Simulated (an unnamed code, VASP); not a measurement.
**Two plane-wave programs on ZrSc3F2**

```xyz
6
Lattice="3.9690 0.0000 0.0000 -1.9845 3.4372 0.0000 0.0000 0.0000 7.6977" Properties=species:S:1:pos:R:3 pbc="T T T"
Zr    0.0000    0.0000    0.0000
Sc    0.0000    2.2915    0.0000
Sc    1.9845    1.1457    0.0000
Sc    0.0000    0.0000    3.8489
F     0.0000    0.0000    6.0627
F     0.0000    0.0000    1.6350
```

Alike in both runs: task single point; functional PBE; k mesh 6 × 6 × 2; occupations gaussian, width 0.1 eV; no spin polarisation.

```csv
,VASP,unnamed code
version,VASP 6.6.1,unnamed code
potentials or method,"VASP PAW PBE potentials, release 64 (Zr_sv, Sc_sv, F)","scalar-relativistic, plane waves, PAW"
plane-wave cutoff (eV),520,420
valence electrons in the cell,59,59
```

VASP gave:

```
gap on the k mesh at the Fermi level (eV) : none
rms of the force components (eV/Å)        : 7.698
```

Task: Which values does the unnamed code return?

Result: gap on the k mesh at the Fermi level (eV): none; rms of the force components (eV/Å): 7.450.

Atom by atom the forces differ by 0.248 eV/Å (rms over components). A gap of «none» marks a metal or a gap that the smearing closes.

The k mesh is coarse, so the values compare programs but aren't converged.

Time and hardware:

|  | VASP | unnamed code |
| --- | --- | --- |
| wall time | not given | 3.5 s |
| run on | 1 core | 1 thread |
| processor | virtual AMD Turin | Arm Neoverse V2 |
| launch command | `mpirun -np 1 vasp_std > vasp.out` | `dft run input.yaml --threads 1 --pin off --max-ram 2560MiB --backend cpu --events-out ev --progress --plain --runs-dir out` |

Each time is that of a single run on a shared host, so it is rough. A run may also have computed things that aren't shown. The unnamed code was a development build.
